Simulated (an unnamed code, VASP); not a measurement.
# One calculation of SeF, two programs

```
F Se
1.0
     0.00000    2.60037    2.60037
     2.60037    0.00000    2.60037
     2.60037    2.60037    0.00000
F Se
1 1
Direct
  0.00000 0.00000 0.00000
  0.50000 0.50000 0.50000
```

Alike in both runs: functional PBE; k mesh 6 × 6 × 6; occupations fermi-dirac, width 0.0132 eV; no spin polarisation.

The unnamed code relaxed the structure, and its values are those at the end. VASP's run is a single point on that final structure, the one shown.

|  | VASP | unnamed code |
| --- | --- | --- |
| version | VASP 6.6.1 | unnamed code |
| potentials or method | VASP PAW PBE potentials, release 64 (F, Se), cutoff 600 eV | PAW plane waves |
| valence electrons in the cell | 13 | 23 |

The unnamed code gave:

| Quantity | Value |
| --- | --- |
| gap on the k mesh at the Fermi level (eV) | none |
| pressure (GPa) | 0.0 |

**Question.** What did VASP give for the same quantities?

**Answer.** gap on the k mesh at the Fermi level (eV): none; pressure (GPa): -0.2.

A gap of «none» marks a metal or a gap that the smearing closes. VASP's potentials hold 13 valence electrons a cell and the unnamed code's 23, so a difference there can come from the potentials and not from the codes.

Cost of the runs:

|  | unnamed code | VASP |
| --- | --- | --- |
| wall time | 6.8 s | not given |
| run on | 1 thread | 1 core |
| processor | Arm Neoverse V2 | Intel Xeon Platinum 8259CL (Skylake/Cascade Lake) |
| launch command | `dft run input.yaml --threads 1 --pin off --max-ram 2560MiB --backend cpu --events-out ev --progress --plain --runs-dir out` | `mpirun -np 1 vasp_std > vasp.out` |

Each run was timed once on a shared host, so it is rough. The unnamed code's time covers its whole relaxation, of 8 steps. The unnamed code was a development build.
